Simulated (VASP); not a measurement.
Write the native input for VASP 6.6.1 that does the following.

| Property | Result |
| --- | --- |
| Task | single point |
| Functional | PBEsol |
| Potentials or basis | VASP PAW PBE potentials, release 64 (C) |
| Cutoff | 520 eV |
| k mesh | 12 × 4 × 1 |
| Occupations | gaussian, width 0.1 eV |
| Spin | no spin polarisation |
| Dipole correction | yes |
| Further INCAR settings | ALGO = Normal; EDIFF = 1e-06; NBANDS = 28; ISYM = 0 |

The structure of C lies in POSCAR:

```
C
1.0
    2.4588140219      0.0000000000      0.0000000000
   -1.2294070110      8.7848638262      0.0000000000
    0.0000000000      0.0000000000     25.8863084262
C
9
Direct
    0.0391697950      0.0783395900      0.3283589092
    0.5489622438      0.0979244875      0.3549610355
    0.5685471413      0.1370942825      0.4081652878
    0.0783395901      0.1566791801      0.4347674139
    0.0985134735      0.1970272314      0.4878299219
    0.6088556202      0.2177113484      0.5144217499
    0.6299472610      0.2598951136      0.5670105360
    0.1411132037      0.2822279458      0.5940404049
    0.1632258490      0.3264528713      0.6453543569
```

These files were run (other wordings do the same):

INCAR

```
  PREC = Accurate
  ENCUT = 520
  EDIFF = 1E-6
  ISMEAR = 0
  SIGMA = 0.1
  LREAL = False
  LASPH = True
  NELM = 60
  ALGO = Normal
  ISIF = 2
  LWAVE = False
  LCHARG = False
  LDIPOL = True
  IDIPOL = 3
  DIPOL = 0.5 0.5 0.482
  GGA = PS
  NBANDS = 28
  ISYM = 0
```

KPOINTS

```
regular mesh
0
Gamma
  12 4 1
```

Potentials or basis: VASP PAW PBE potentials, release 64 (C).

The run is started by

```bash
$ cat potpaw_PBE.64/C/POTCAR > POTCAR
$ mpirun -np 1 vasp_std > vasp.out
```

It gave:

```
Largest force          : 2.406 eV/Å
Band gap on the k mesh : zero (bands 18 and 19 overlap by 0.34 eV)
```

Caveat: the PAW data sets were made with another functional, which shifts forces and pressure a little.

Wall time 6.9 min on 1 thread of AMD EPYC 9R45 96-Core Processor (Zen 5) (shared host), peak memory 0.67 GiB.
